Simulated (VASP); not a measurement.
# SiO2 (P1) in VASP: notebook, part 2 of 2

VASP 6.6.1. Earlier steps stand in the parts before.

**3. Single point, PBE (atom 3 (O) moved +0.450 Å towards its neighbour atom 1 (Si) at 1.626 Å)**

The input, INCAR:

```
SYSTEM = SiO2
  ALGO = Normal
  EDIFF = 1E-6
  ENCUT = 600
  GGA = PE
  GGA_COMPAT = .False.
  ISIF = 2
  ISMEAR = 0
  LASPH = .True.
  LCHARG = .False.
  LREAL = .False.
  LWAVE = .False.
  NBANDS = 25
  NELM = 120
  PREC = Accurate
  SIGMA = 0.05
```

The input, KPOINTS:

```
k-points
0
Gamma
  6 6 6
  0 0 0
```

The input, POSCAR:

```
SiO2
1.0
   -2.5133693064      2.5133693064      3.6893905427
    2.5133693064     -2.5133693064      3.6893905427
    2.5133693064      2.5133693064     -3.6893905427
Si O
2 4
Direct
    0.0000000000      0.0000000000      0.0000000000
    0.7500000000      0.2500000000      0.5000000000
    0.9761409490      0.7287817557      0.8857348676
    0.3750000000      0.2170112748      0.3420112748
    0.7829887252      0.1250000000      0.1579887252
    0.8750000000      0.0329887252      0.6579887252
```

Potentials or basis: VASP PAW PBE potentials, release 64 (Si, O).

Started as:

```console
$ cat potpaw_PBE.64/Si/POTCAR potpaw_PBE.64/O/POTCAR > POTCAR
$ mpirun -np 1 vasp_std > vasp.out
```

OUTCAR:

```text
SYSTEM = SiO2
   EDIFF = 1E-6
   ENCUT = 600
   GGA = PE
   ISIF = 2
   ISMEAR = 0
   LASPH = .True.
   LREAL = .False.
   NELM = 120
   PREC = Accurate

 ion  position               nearest neighbor table
   1  0.000  0.000  0.000-   3 1.18   5 1.63   6 1.63   4 1.63   2 3.12   2 3.12   2 3.12   2 3.12

   2  0.750  0.250  0.500-   4 1.63   5 1.63   6 1.63   3 2.02   1 3.12   1 3.12   1 3.12   1 3.12

   3  0.976  0.729  0.886-   1 1.18   2 2.02
[... 898 lines left out ...]
  -------------------------------------------------------------------------------------
  Total       32.7710521      5.8185082     18.3602705    -13.8468053    -10.4968028     23.3189413
  in kB      563.2143760     99.9988479    315.5458132   -237.9758741   -180.4016005    400.7672048
  external PRESSURE =     326.2530124 kB  Pullay stress =       0.0000000 kB

 VOLUME and BASIS-vectors are now :
 -----------------------------------------------------------------------------
  energy-cutoff  :      600.00
  volume of cell :       93.22
      direct lattice vectors                 reciprocal lattice vectors
    -2.513369306  2.513369306  3.689390543     0.000000000  0.198936145  0.135523739
     2.513369306 -2.513369306  3.689390543     0.198936145  0.000000000  0.135523739
     2.513369306  2.513369306 -3.689390543     0.198936145  0.198936145  0.000000000

 POSITION                                       TOTAL-FORCE (eV/Angst)
 -----------------------------------------------------------------------------------
      0.00000      0.00000      0.00000        37.139278    -12.900578     27.167456
     -0.00000      2.51337      1.84470         0.991840     -0.520868      0.742253
      1.60447      2.84788      3.02230       -43.101053     13.721626    -31.666625
      0.46252      1.25668      0.92235         1.297239      1.430679      1.943977
     -1.25668      2.05085      2.76704         2.570736     -0.185608     -0.220378
     -0.46252      3.77005      0.92235         1.101961     -1.545251      2.033317
 -----------------------------------------------------------------------------------
    total drift:                               -0.000251      0.000186     -0.000269

  FREE ENERGIE OF THE ION-ELECTRON SYSTEM (eV)
  ---------------------------------------------------
  free  energy   TOTEN  =       -38.5879285908 eV

  energy  without entropy=      -38.5879285908  energy(sigma->0) =      -38.58792859
```

OSZICAR:

```text
N       E                     dE             d eps       ncg     rms          rms(c)
DAV:   1     0.208897046106E+03    0.20890E+03   -0.17360E+04  5600   0.127E+03
DAV:   2    -0.339349623016E+02   -0.24283E+03   -0.23126E+03  7630   0.289E+02
DAV:   3    -0.484906770738E+02   -0.14556E+02   -0.14482E+02  7305   0.735E+01
DAV:   4    -0.486354633357E+02   -0.14479E+00   -0.14472E+00  6828   0.836E+00
DAV:   5    -0.486372384094E+02   -0.17751E-02   -0.17747E-02  7410   0.911E-01    0.255E+01
DAV:   6    -0.388171853855E+02    0.98201E+01   -0.25712E+01  6725   0.354E+01    0.130E+01
DAV:   7    -0.386321684185E+02    0.18502E+00   -0.17513E+00  7584   0.873E+00    0.469E+00
DAV:   8    -0.385850571207E+02    0.47111E-01   -0.13937E-01  7034   0.300E+00    0.188E+00
DAV:   9    -0.385854709181E+02   -0.41380E-03   -0.38938E-02  7432   0.147E+00    0.404E-01
DAV:  10    -0.385875045151E+02   -0.20336E-02   -0.53868E-03  5931   0.560E-01    0.231E-01
DAV:  11    -0.385877885195E+02   -0.28400E-03   -0.45083E-04  6436   0.219E-01    0.103E-01
DAV:  12    -0.385879133175E+02   -0.12480E-03   -0.27675E-04  5932   0.127E-01    0.366E-02
DAV:  13    -0.385879264934E+02   -0.13176E-04   -0.34939E-05  7189   0.664E-02    0.117E-02
DAV:  14    -0.385879280503E+02   -0.15569E-05   -0.12651E-05  5966   0.364E-02    0.580E-03
DAV:  15    -0.385879285908E+02   -0.54048E-06   -0.22693E-06  5976   0.116E-02
   1 F= -.38587929E+02 E0= -.38587929E+02  d E =-.126768E-10
```

stdout:

```text
POSCAR found type information on POSCAR SiO
 POSCAR found :  2 types and       6 ions
 scaLAPACK will be used
 LDA part: xc-table for (Slater+PW92), standard interpolation
 -----------------------------------------------------------------------------
|                                                                             |
|           W    W    AA    RRRRR   N    N  II  N    N   GGGG   !!!           |
|           W    W   A  A   R    R  NN   N  II  NN   N  G    G  !!!           |
|           W    W  A    A  R    R  N N  N  II  N N  N  G       !!!           |
|           W WW W  AAAAAA  RRRRR   N  N N  II  N  N N  G  GGG   !            |
|           WW  WW  A    A  R   R   N   NN  II  N   NN  G    G                |
|           W    W  A    A  R    R  N    N  II  N    N   GGGG   !!!           |
|                                                                             |
|     The distance between some ions is very small. Please check the          |
|     nearest-neighbor list in the OUTCAR file.                               |
|     I HOPE YOU KNOW WHAT YOU ARE DOING!                                     |
|                                                                             |
 -----------------------------------------------------------------------------

 POSCAR, INCAR and KPOINTS ok, starting setup
 FFT: planning ... GRIDC
 FFT: planning ... GRID_SOFT
 FFT: planning ... GRID
 WAVECAR not read
 entering main loop
```

It took 8 min on 1 thread of Oxide Virtual Turin-like, shared host; peak memory 0.37 GiB.

Results:

```
Free energy            : -38.5879 eV
Pressure               : 32.6 GPa
Largest force          : 55.216 eV/Å
Band gap on the k mesh : 5.08 eV
```

Forces on the atoms (eV/Å):
```
Si   37.139 -12.901  27.167
Si    0.992  -0.521   0.742
O   -43.101  13.722 -31.667
O     1.297   1.431   1.944
O     2.571  -0.186  -0.220
O     1.102  -1.545   2.033
```

Stress tensor (GPa, compression positive):
```
 56.32 -23.80  40.08
-23.80  10.00 -18.04
 40.08 -18.04  31.55
```

Caveat: the cell differs from its parent crystal (atom 3 (O) moved +0.450 Å towards its neighbour atom 1 (Si) at 1.626 Å); atoms lie so close that the PAW spheres overlap strongly, which falsifies energies and pressures; the stress differs along the axes, from 10 to 56 GPa; forces of over 1 eV/Å act on the atoms, so gaps and moduli don't describe the material at rest. A k mesh can miss the band edges.
